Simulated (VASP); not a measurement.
# Co (P6_3/mmc) in VASP: single point with PBE

Aim: the single point of Co with PBE.

All numbers are computed with VASP 6.6.1; they aren't measurements. Logs are shortened: lines on timing, memory, paths and dates and some standing lists are left out, and cuts for length are marked.

### Step 1. The cell of the first run

Symmetry: P6_3/mmc, No. 194, hexagonal system. Conventional cell: a = 2.492 Å, b = 2.492 Å, c = 4.034 Å, α = 90.00°, β = 90.00°, γ = 120.00°. Co (site symmetry -6m2) has 12 Co at 2.48 to 2.49 Å within 3.3 Å.

### Step 2. Single point, PBE, collinear spin, ferromagnetic start

The input, INCAR:

```
PREC     = Accurate       # precision mode
ENCUT    = 520            # plane-wave cutoff, eV
EDIFF    = 1E-6           # SCF threshold, eV
ISMEAR   = 0              # smearing method
SIGMA    = 0.1            # smearing width, eV
LREAL    = F              # projectors in reciprocal space
LASPH    = T              # aspherical terms in the spheres
NELM     = 150            # most SCF steps
ALGO     = Fast           # electronic algorithm
ISIF     = 2              # what is computed and relaxed
LWAVE    = F              # write WAVECAR
LCHARG   = T              # write CHGCAR
ISPIN    = 2              # spin polarisation
MAGMOM   = 1.94 1.94      # initial moments
LORBIT   = 11             # projections on sites
LMAXMIX  = 4              # l up to which the mixer works
GGA      = PE             # functional
LELF     = T              # ELF
LVHAR    = T            
NBANDS   = 20             # bands
```

The input, KPOINTS:

```
regular mesh
0
Gamma
  18 18 10
```

The input, POSCAR:

```
Co
1.0
    2.4922595136      0.0000000000      0.0000000000
   -1.2461297568      2.1583600516      0.0000000000
    0.0000000000      0.0000000000      4.0337542480
Co
2
Direct
    0.0000000000      0.0000000000      0.0000000000
    0.3333333333      0.6666666667      0.5000000000
```

Potentials or basis: VASP PAW PBE potentials, release 64 (Co).

On the command line:

```
> cat potpaw_PBE.64/Co/POTCAR > POTCAR
> mpirun -np 1 vasp_std > vasp.out
```

OUTCAR:

```text
PREC = Accurate
   ENCUT = 520
   EDIFF = 1E-6
   ISMEAR = 0
   LREAL = F
   LASPH = T
   NELM = 150
   ISIF = 2
   ISPIN = 2
   LORBIT = 11
   GGA = PE

 ion  position               nearest neighbor table
   1  0.000  0.000  0.000-   2 2.48   2 2.48   2 2.48   2 2.48   2 2.48   2 2.48
   2  0.333  0.667  0.500-   1 2.48   1 2.48   1 2.48   1 2.48   1 2.48   1 2.48

  LATTYP: Found a hexagonal cell.
 ALAT       =     2.4922595136
 C/A-ratio  =     1.6185129301

  Lattice vectors:

 A1 = (   2.4922595136,   0.0000000000,   0.0000000000)
 A2 = (  -1.2461297568,   2.1583600516,   0.0000000000)
 A3 = (   0.0000000000,   0.0000000000,   4.0337542480)

Analysis of symmetry for initial positions (statically):
=====================================================================
 Subroutine PRICEL returns:
 Original cell was already a primitive cell.

 Routine SETGRP: Setting up the symmetry group for a
 hexagonal supercell.

 Subroutine GETGRP returns: Found 24 space group operations
 (whereof 12 operations were pure point group operations)
 out of a pool of 24 trial point group operations.

The static configuration has the point symmetry D_3h.
 The point group associated with its full space group is D_6h.

Analysis of symmetry for dynamics (positions and initial velocities):
=====================================================================
 Subroutine PRICEL returns:
 Original cell was already a primitive cell.

 Routine SETGRP: Setting up the symmetry group for a
 hexagonal supercell.

 Subroutine GETGRP returns: Found 24 space group operations
 (whereof 12 operations were pure point group operations)
 out of a pool of 24 trial point group operations.

The dynamic configuration has the point symmetry D_3h.
 The point group associated with its full space group is D_6h.

Analysis of structural, dynamic, and magnetic symmetry:
=====================================================================
 Subroutine PRICEL returns:
 Original cell was already a primitive cell.

 Routine SETGRP: Setting up the symmetry group for a
 hexagonal supercell.

 Subroutine GETGRP returns: Found 24 space group operations
 (whereof 12 operations were pure point group operations)
 out of a pool of 24 trial point group operations.

The overall configuration has the point symmetry D_3h.
 The point group associated with its full space group is D_6h.

 Subroutine INISYM returns: Found 24 space group operations
 (whereof 12 operations are pure point group operations),
 and found     1 'primitive' translations

----------------------------------------------------------------------------------------

                                     Primitive cell

  volume of cell :      21.6983

  direct lattice vectors                    reciprocal lattice vectors
     2.492259514  0.000000000  0.000000000     0.401242324  0.231657364  0.000000000
    -1.246129757  2.158360052  0.000000000     0.000000000  0.463314728  0.000000000
     0.000000000  0.000000000  4.033754248     0.000000000  0.000000000  0.247908013

  length of vectors
     2.492259514  2.492259514  4.033754248     0.463314728  0.463314728  0.247908013

  position of ions in fractional coordinates (direct lattice)
     0.000000000  0.000000000  0.000000000
     0.333333333  0.666666667  0.500000000

  ion indices of the primitive-cell ions
   primitive index   ion index
                 1           1
                 2           2

----------------------------------------------------------------------------------------

 KPOINTS: regular mesh

Automatic generation of k-mesh.
 Grid dimensions read from file:
 generate k-points for:   18   18   10

 Generating k-lattice:

  Cartesian coordinates                     Fractional coordinates (reciprocal lattice)
     0.022291240  0.012869854  0.000000000     0.055555556 -0.000000000  0.000000000
     0.000000000  0.025739707  0.000000000     0.000000000  0.055555556  0.000000000
     0.000000000  0.000000000  0.024790801     0.000000000  0.000000000  0.100000000

  Length of vectors
     0.025739707  0.025739707  0.024790801

  Shift w.r.t. Gamma in fractional coordinates (k-lattice)
     0.000000000  0.000000000  0.000000000

 Subroutine IBZKPT returns following result:
 ===========================================

 Found    222 irreducible k-points:

 Following reciprocal coordinates:
            Coordinates               Weight
  0.000000  0.000000  0.000000      1.000000
  0.055556  0.000000  0.000000      6.000000
  0.111111  0.000000  0.000000      6.000000
  0.166667 -0.000000  0.000000      6.000000
  0.222222  0.000000  0.000000      6.000000
  0.277778  0.000000  0.000000      6.000000
[... 16 lines left out ...]
  0.333333  0.111111  0.000000     12.000000
  0.388889  0.111111  0.000000     12.000000
 [... further k-points ...]
   k-points           NKPTS =    222   k-points in BZ     NKDIM =    222   number of bands    NBANDS=     20
   number of dos      NEDOS =    301   number of ions     NIONS =      2
   total plane-waves  NPLWV =  12000
   dimension x,y,z NGX =    20 NGY =   20 NGZ =   30
   dimension x,y,z NGXF=    40 NGYF=   40 NGZF=   60
   ions per type =               2
   NGX,Y,Z   is equivalent  to a cutoff of  13.34, 13.34, 12.36 a.u.
   NGXF,Y,Z  is equivalent  to a cutoff of  26.68, 26.68, 24.73 a.u.
 SYSTEM =  unknown system
   PREC   = accura    normal or accurate (medium, high low for compatibility)
   ISTART =      0    job   : 0-new  1-cont  2-samecut
   ICHARG =      2    charge: 1-file 2-atom 10-const
   ISPIN  =      2    spin polarized calculation?
   LNONCOLLINEAR =      F non collinear calculations
   LSORBIT =      F    spin-orbit coupling
   LASPH  =      T    aspherical Exc in radial PAW
   ENCUT  =  520.0 eV  38.22 Ry    6.18 a.u.   4.63  4.63  7.50*2*pi/ulx,y,z
   NELM   =    150;   NELMIN=  2; NELMDL= -5     # of ELM steps
   EDIFF  = 0.1E-05   stopping-criterion for ELM
   LREAL  =      F    real-space projection
   EDIFFG = 0.1E-04   stopping-criterion for IOM
   NSW    =      0    number of steps for IOM
   IBRION =     -1    ionic relax: 0-MD 1-quasi-New 2-CG
   NFREE  =      0    steps in history (QN), initial steepest desc. (CG)
   ISIF   =      2    stress and relaxation
   ISYM   =      2    0-nonsym 1-usesym 2-fastsym
   POTIM  = 0.5000    time-step for ionic-motion
   TEBEG  =    0.0;   TEEND  =   0.0 temperature during run
   PSTRESS=    0.0 pullay stress
   NELECT =      18.0000    total number of electrons
   NUPDOWN=      -1.0000    fix difference up-down
   EMIN   =  10.00;   EMAX   =-10.00  energy-range for DOS
   EFERMI =   0.00;   METHOD = LEGACY
   ISMEAR =     0;   SIGMA  =   0.10  broadening in eV -4-tet -1-fermi 0-gaus
   EFERMI_NEDOS =   21; number of points for ismear=-14 and -15
   IALGO  =     68    algorithm
   IMIX   =      4    mixing-type and parameters
     AMIX     =   0.40;   BMIX     =  1.00
     AMIX_MAG =   1.60;   BMIX_MAG =  1.00
  volume/ion in A,a.u.               =      10.85        73.21
  Fermi-wavevector in a.u.,A,eV,Ry     =   1.538238  2.906848 32.193771  2.366175
  Thomas-Fermi vector in A             =   2.644634
   LORBIT       =     11    0 simple, 1 ext, 2 COOP (PROOUT), +10 PAW based schemes
   GGA     = PE    functional components
   LHFCALC =     F    Hartree Fock is set to
   AEXX    =    0.0000 exact exchange contribution
   IVDW    =     0    specifies the selected vdW correction
   LEPSILON=     F    determine dielectric tensor
   LRPA    =     F    only Hartree local field effects (RPA)
 spin polarized calculation
 RMM-DIIS sequential band-by-band and
 Gauss-broadening in eV      SIGMA  =   0.10
  energy-cutoff  :      520.00
  volume of cell :       21.70
 maximum number of plane-waves:       604
 NGX is ok and might be reduce to    20

 number of electron      17.9999998 magnetization       3.1882906

 Free energy of the ion-electron system (eV)
  ---------------------------------------------------
  ext. energy  EPLUGINS =         0.00000000
  ---------------------------------------------------
  free energy    TOTEN  =       -14.07617737 eV

  energy without entropy =      -14.06774867  energy(sigma->0) =      -14.07196302

 E-fermi :  10.2545     XC(G=0): -13.4040

 val. band max:       10.2528771803   @ k =   0.1667   0.1667   0.2000
 cond. band min:      10.2549646012   @ k =   0.1111   0.0000   0.2000
 fundamental gap:      0.0020874208
 Fermi energy:        10.2544863152

 spin component 1

 k-point     1 :       0.0000    0.0000    0.0000
  band No.  band energies     occupation
      1       1.3530      1.00000
      2       5.1338      1.00000
      3       7.6489      1.00000
      4       7.6726      1.00000
      5       7.6726      1.00000
      6       7.9831      1.00000
[... 12 lines left out ...]
     19      36.1669      0.00000
     20      36.1669      0.00000

 k-point     2 :       0.0556    0.0000    0.0000
  band No.  band energies     occupation
      1       1.4616      1.00000
      2       5.1998      1.00000
      3       7.5186      1.00000
      4       7.7233      1.00000
      5       7.7887      1.00000
      6       7.9581      1.00000
[... 12 lines left out ...]
     19      37.5542      0.00000
     20      38.0972      0.00000
[... 465 lines left out ...]
      3       6.0116      1.00000
      4       7.0917      1.00000
      5       7.4703      1.00000
      6       7.8414      1.00000
[... 12 lines left out ...]
     19      33.1678      0.00000
     20      35.3341      0.00000

 k-point    24 :       0.3889    0.1111    0.0000
  band No.  band energies     occupation
      1       5.6012      1.00000
      2       5.7707      1.00000
      3       5.8889      1.00000
      4       7.3449      1.00000
      5       7.4535      1.00000
      6       7.7405      1.00000
[... 12 lines left out ...]
     19      32.7904      0.00000
     20      35.1470      0.00000

 [... further k-points ...]

 spin component 2

 k-point     1 :       0.0000    0.0000    0.0000
  band No.  band energies     occupation
      1       1.3388      1.00000
      2       6.0622      1.00000
      3       9.2640      1.00000
      4       9.2953      1.00000
      5       9.2953      1.00000
      6       9.6591      1.00000
[... 12 lines left out ...]
     19      36.4475      0.00000
     20      36.4475      0.00000

 k-point     2 :       0.0556    0.0000    0.0000
  band No.  band energies     occupation
      1       1.4478      1.00000
      2       6.1372      1.00000
      3       9.1114      1.00000
      4       9.3510      1.00000
      5       9.4255      1.00000
      6       9.6263      1.00000
[... 12 lines left out ...]
     19      37.8469      0.00000
     20      38.3244      0.00000
[... 465 lines left out ...]
      3       7.2190      1.00000
      4       8.0833      1.00000
      5       9.0501      1.00000
      6       9.3809      1.00000
[... 12 lines left out ...]
     19      33.4827      0.00000
     20      35.6695      0.00000

 k-point    24 :       0.3889    0.1111    0.0000
  band No.  band energies     occupation
      1       6.3517      1.00000
      2       6.9680      1.00000
      3       7.1133      1.00000
      4       8.1552      1.00000
      5       9.0416      1.00000
      6       9.2449      1.00000
[... 12 lines left out ...]
     19      33.0997      0.00000
     20      35.4875      0.00000

 [... further k-points ...]
[... 5 lines left out ...]
  --------------------------------------------------------------------------------------
  -------------------------------------------------------------------------------------
  Total       -0.0870053     -0.0870053     -0.1059191     -0.0000000      0.0000000      0.0000000
  in kB       -6.4243586     -6.4243586     -7.8209266     -0.0000000      0.0000000      0.0000000
  external PRESSURE =      -6.8898812 kB  Pullay stress =       0.0000000 kB

 VOLUME and BASIS-vectors are now :
 -----------------------------------------------------------------------------
  energy-cutoff  :      520.00
  volume of cell :       21.70
      direct lattice vectors                 reciprocal lattice vectors
     2.492259514  0.000000000  0.000000000     0.401242324  0.231657364  0.000000000
    -1.246129757  2.158360052  0.000000000     0.000000000  0.463314728  0.000000000
     0.000000000  0.000000000  4.033754248     0.000000000  0.000000000  0.247908013

 POSITION                                       TOTAL-FORCE (eV/Angst)
 -----------------------------------------------------------------------------------
      0.00000      0.00000      0.00000         0.000000      0.000000      0.000000
     -0.00000      1.43891      2.01688        -0.000000     -0.000000      0.000000
 -----------------------------------------------------------------------------------
    total drift:                               -0.000000      0.000000     -0.000000

  FREE ENERGIE OF THE ION-ELECTRON SYSTEM (eV)
  ---------------------------------------------------
  free  energy   TOTEN  =       -14.0761773660 eV

  energy  without entropy=      -14.0677486685  energy(sigma->0) =      -14.07196302

 total charge

# of ion       s       p       d       tot
------------------------------------------
    1        0.488   0.521   7.264   8.273
    2        0.488   0.521   7.264   8.273
--------------------------------------------------
tot          0.977   1.042  14.528  16.546

 magnetization (x)

# of ion       s       p       d       tot
------------------------------------------
    1       -0.015  -0.056   1.687   1.615
    2       -0.015  -0.056   1.687   1.615
--------------------------------------------------
tot         -0.031  -0.112   3.373   3.231
```

It took 90 s on 1 thread of Intel Xeon 6975P-C (Granite Rapids), shared host; peak memory 0.24 GiB.

Results:

```
Free energy                                           : -14.0762 eV
Pressure                                              : -0.7 GPa
Net moment                                            : 3.19 μB per cell
Site moments                                          : Co +1.61 μB
Valence electrons inside the program's atomic spheres : Co 8.27
```

Stress tensor (GPa, compression positive):
```
-0.64  0.00  0.00
 0.00 -0.64  0.00
 0.00  0.00 -0.78
```

Levels at points of the mesh, in eV from the Fermi level:
Spin up:
| k point | band 7 | band 8 | band 9 | band 10 | band 11 | band 12 | band 13 | band 14 | band 15 | band 16 |
| --- | --- | --- | --- | --- | --- | --- | --- | --- | --- | --- |
| (0.00, 0.00, 0.00) | -2.27 | -1.93 | -1.93 | -0.83 | -0.83 | -0.08 | 6.35 | 21.99 | 24.56 | 24.56 |
| (0.50, 0.00, 0.00) | -2.18 | -0.69 | -0.61 | -0.54 | 1.31 | 3.32 | 9.69 | 10.34 | 12.74 | 13.96 |
| (0.00, 0.00, 0.50) | -2.65 | -2.65 | -1.14 | -1.14 | -1.14 | -1.14 | 15.01 | 15.01 | 22.72 | 22.72 |
| (0.50, 0.00, 0.50) | -1.06 | -1.06 | -0.60 | -0.60 | 1.61 | 1.61 | 7.27 | 7.27 | 18.36 | 18.36 |
Spin down:
```csv
k point,band 4,band 5,band 6,band 7,band 8,band 9,band 10,band 11
"(0.00, 0.00, 0.00)",-0.96,-0.96,-0.60,-0.60,-0.17,-0.17,-0.15,1.05
"(0.50, 0.00, 0.00)",-1.85,-1.11,-1.03,-0.62,1.17,1.30,1.34,2.53
"(0.00, 0.00, 0.50)",-1.54,-1.02,-1.02,-1.02,-1.02,0.71,0.71,0.71
"(0.50, 0.00, 0.50)",-2.37,-0.06,-0.06,0.25,0.25,1.27,1.27,2.20
```
